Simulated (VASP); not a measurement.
Wanted: the native input for a VASP 6.6.1 run.

| Property | Result |
| --- | --- |
| Task | relaxation of cell and atoms |
| Functional | PBE |
| Potentials or basis | VASP PAW PBE potentials, release 64 (Sc_sv, As) |
| Cutoff | 600 eV |
| k mesh | 6 × 6 × 2 |
| Occupations | gaussian, width 0.2 eV |
| Spin | no spin polarisation |
| Dipole correction | no |
| Further INCAR settings | ALGO = Fast; EDIFF = 1e-06; IBRION = 2; EDIFFG = -0.08; NSW = 36; ISIF = 3 |

The structure of Sc6As lies in POSCAR:

```
Sc6As
1.0
    3.2000000000      0.0000000000      0.0000000000
   -1.6000000000      2.7712812900      0.0000000000
    0.0000000000      0.0000000000     14.4000000000
Sc As
6 1
Direct
    0.3333333300      0.6666666700      0.4210000000
    0.6666666700      0.3333333300      0.5790000000
    0.3333333300      0.6666666700      0.1040000000
    0.6666666700      0.3333333300      0.8960000000
    0.3333333300      0.6666666700      0.7375000000
    0.6666666700      0.3333333300      0.2625000000
    0.0000000000      0.0000000000      0.0000000000
```

One way to write it, as run:

INCAR

```
ALGO = Fast
EDIFF = 1E-6
EDIFFG = -0.08
ENCUT = 600
GGA = PE
IBRION = 2
ISIF = 3
ISMEAR = 0
LASPH = True
LCHARG = False
LREAL = False
LWAVE = False
NELM = 80
NSW = 36
PREC = Accurate
SIGMA = 0.2
```

KPOINTS

```
k-points
0
Gamma
  6 6 2
```

Potentials or basis: VASP PAW PBE potentials, release 64 (Sc_sv, As).

The run is started by

```bash
$ cat potpaw_PBE.64/Sc_sv/POTCAR potpaw_PBE.64/As/POTCAR > POTCAR
$ mpirun -np 1 vasp_std > vasp.out
```

Results of the run:

| Property | Result |
| --- | --- |
| Relaxed volume | 24.52 Å³/atom |
| Relaxed cell | a = 3.486 Å, b = 3.486 Å, c = 16.314 Å, α = 90.00°, β = 90.00°, γ = 120.00° |
| Space group after relaxing (to 0.1 Å) | P-3m1 (No. 164) |
| Pressure after relaxing | 0.1 GPa |
| Largest force after relaxing | 0.060 eV/Å |
| Band gap on the k mesh | zero (an odd number of electrons rules out a gap without spin polarisation) |

Caveat: the k points lie up to 0.35 Å⁻¹ apart in the final cell, too coarse for converged energies and pressures of a metal; the volume moved by over 15 % at a fixed basis, so the end points are rough; the relaxation stopped at a loose force limit of 0.08 eV/Å, so its end isn't a converged minimum.

It took 50 min on 1 thread of Intel(R) Xeon(R) Platinum 8259CL CPU @ 2.50GHz (Skylake/Cascade Lake) (shared host), peak memory 0.36 GiB.
